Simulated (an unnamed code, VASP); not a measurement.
**One calculation of NbAs, two programs**

Contents of INCAR:

```
PREC     = Accurate       # precision mode
ENCUT    = 500            # plane-wave cutoff, eV
EDIFF    = 1E-7           # SCF threshold, eV
ISMEAR   = 0              # smearing method
SIGMA    = 0.2            # smearing width, eV
LREAL    = F              # projectors in reciprocal space
LASPH    = T              # aspherical terms in the spheres
NELM     = 120            # most SCF steps
ALGO     = Normal         # electronic algorithm
ISIF     = 3              # what is computed and relaxed
LWAVE    = F              # write WAVECAR
LCHARG   = F              # write CHGCAR
GGA      = PE             # functional
IBRION   = 2              # ionic algorithm
NSW      = 36             # ionic steps
EDIFFG   = -0.08          # ionic threshold
GGA_COMPAT= F            
NELMIN   = 4
```

KPOINTS

```
regular mesh
0
Gamma
  6 6 6
```

The input POSCAR:

```
NbAs
1.0
    0.0000000000      2.6250000000      2.6250000000
    2.6250000000      0.0000000000      2.6250000000
    2.6250000000      2.6250000000      0.0000000000
Nb As
1 1
Direct
    0.0000000000      0.0000000000      0.0000000000
    0.5000000000      0.5000000000      0.5000000000
```

Input for the unnamed code:

```yaml
crystal:
  lattice:
    - [0.0, 2.625, 2.625]
    - [2.625, 0.0, 2.625]
    - [2.625, 2.625, 0.0]
  atoms:
    - { symbol: Nb, position: [0.0, 0.0, 0.0] }
    - { symbol: As, position: [0.5, 0.5, 0.5] }
basis:
  ecutwfc: 420
kpoints:
  mp_grid: { grid: [6, 6, 6] }
hamiltonian:
  xc: pbe
scf:
  occupations: { method: gaussian, width: 0.2 }
  lower_state_search: "off"
output:
  forces: true
  stress: true
  eigenvalues: true
relax:
  adjacent_minimum: "off"
  f_tol: 0.08
  max_steps: 16
  cell: { stress_tol: 0.8 }
```

Alike in both runs: task relaxation of cell and atoms; functional PBE; k mesh 6 × 6 × 6; occupations gaussian, width 0.2 eV; no spin polarisation.

```csv
,VASP,unnamed code
version,VASP 6.6.1,unnamed code
potentials or method,"VASP PAW PBE potentials, release 64 (Nb_sv, As)","scalar-relativistic, plane waves, PAW"
plane-wave cutoff (eV),500,420
valence electrons in the cell,18,28
```

|  | VASP | unnamed code | unnamed code less VASP |
| --- | --- | --- | --- |
| gap on the k mesh at the Fermi level, each at its own relaxed structure (eV) | none | none | - |
| relaxed volume (Å³/atom) | 18.41 | 18.41 | +0.005 |
| relaxed length of the cell vector where the two differ most in proportion (Å) | 3.734 | 3.734 | +0.0003 |

A gap of «none» marks a metal or a gap that the smearing closes. VASP's potentials hold 18 valence electrons a cell and the unnamed code's 28, so a difference there can come from the potentials and not from the codes.

Noted on VASP's run: the highest band is partly filled, so the run has too few bands.

Time and hardware:

|  | unnamed code | VASP |
| --- | --- | --- |
| wall time | 1.6 s | not given |
| run on | 1 thread | 1 core |
| processor | AMD EPYC 9R45 (Zen 5) | Intel Xeon Platinum 8259CL (Skylake/Cascade Lake) |
| launch command | `dft run input.yaml --threads 1 --pin off --max-ram 2560MiB --backend cpu --events-out ev --progress --plain --runs-dir out` | `mpirun -np 1 vasp_std > vasp.out` |

Each time is that of a single run on a shared host, so it is rough. The unnamed code's time covers its whole relaxation, of 4 steps. The unnamed code was a development build.
